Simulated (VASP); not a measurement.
Set up this calculation in VASP 6.6.1, as the native input.

```
Task                   : single point
Functional             : PBE
Potentials or basis    : VASP PAW PBE potentials, release 64 (W_sv)
Cutoff                 : 520 eV
k mesh                 : 16 × 16 × 16
Occupations            : fermi-dirac, width 0.05 eV
Spin                   : no spin polarisation
Dipole correction      : no
Further INCAR settings : ALGO = Normal; EDIFF = 1e-06; NBANDS = 13
```

The structure of W lies in POSCAR:

```
W
1.0
    0.0000000000      2.0578957640      2.0578957640
    2.0578957640      0.0000000000      2.0578957640
    2.0578957640      2.0578957640      0.0000000000
W
1
Direct
    0.0000000000      0.0000000000      0.0000000000
```

This cell differs from its parent crystal: volume scaled by 1.06.

The input as run:

INCAR

```
SYSTEM = W
PREC = Accurate
ENCUT = 520
EDIFF = 1E-6
ISMEAR = -1
SIGMA = 0.05
LREAL = .FALSE.
LASPH = .TRUE.
NELM = 80
ALGO = Normal
ISIF = 2
LWAVE = .FALSE.
LCHARG = .FALSE.
GGA = PE
NBANDS = 13
```

KPOINTS

```
regular mesh
0
G
  16 16 16
  0 0 0
```

Potentials or basis: VASP PAW PBE potentials, release 64 (W_sv).

Command:

```bash
$ cat potpaw_PBE.64/W_sv/POTCAR > POTCAR
$ mpirun -np 1 vasp_std > vasp.out
```

Results of the run:

```
Pressure               : -14.3 GPa
Band gap on the k mesh : zero (band 7 reaches 12.42 eV, above the bottom of band 8 at 9.19 eV)
```

Caveat: spin-orbit coupling is left out, which moves the levels of the heavy elements.

It took 32 s on 1 thread of Intel Xeon 8259CL, on a shared host, peak memory 0.16 GiB.
